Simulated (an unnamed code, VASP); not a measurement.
In: VASP beside the unnamed code

```
In
1.0
     3.15960    0.00000    0.00000
    -1.57980    2.73629    0.00000
     0.00000    0.00000    5.21864
In
2
Direct
  0.33333 0.66667 0.25000
  0.66667 0.33333 0.75000
```

Alike in both runs: task single point; functional PBE; k mesh 12 × 12 × 6; occupations gaussian, width 0.05 eV; no spin polarisation.

|  | VASP | unnamed code |
| --- | --- | --- |
| version | VASP 6.6.1 | unnamed code |
| potentials or method | VASP PAW PBE potentials, release 64 (In_d) | scalar-relativistic, plane waves, PAW |
| plane-wave cutoff (eV) | 500 | 500 |
| valence electrons in the cell | 26 | 26 |

```tsv
	VASP	unnamed code	unnamed code less VASP
gap on the k mesh at the Fermi level (eV)	none	none	-
pressure (GPa)	12.0	12.0	+0.01
traceless stress, the component that is largest in VASP (GPa)	-0.37	-0.37	+0.001
```

A gap of «none» marks a metal or a gap that the smearing closes.

Run times:

|  | VASP | unnamed code |
| --- | --- | --- |
| wall time | not given | 17 s |
| run on | 1 core | 1 thread |
| processor | Intel Xeon 8259CL | Arm Neoverse N1 |
| launch command | `mpirun -np 1 vasp_std > vasp.out` | `dft run input.yaml --threads 1 --pin off --max-ram 2560MiB --backend cpu --events-out ev --progress --plain --runs-dir out` |

Each time is that of a single run on a host shared with other jobs, which can slow it. A time includes anything else that the run computed. The unnamed code was a development build.
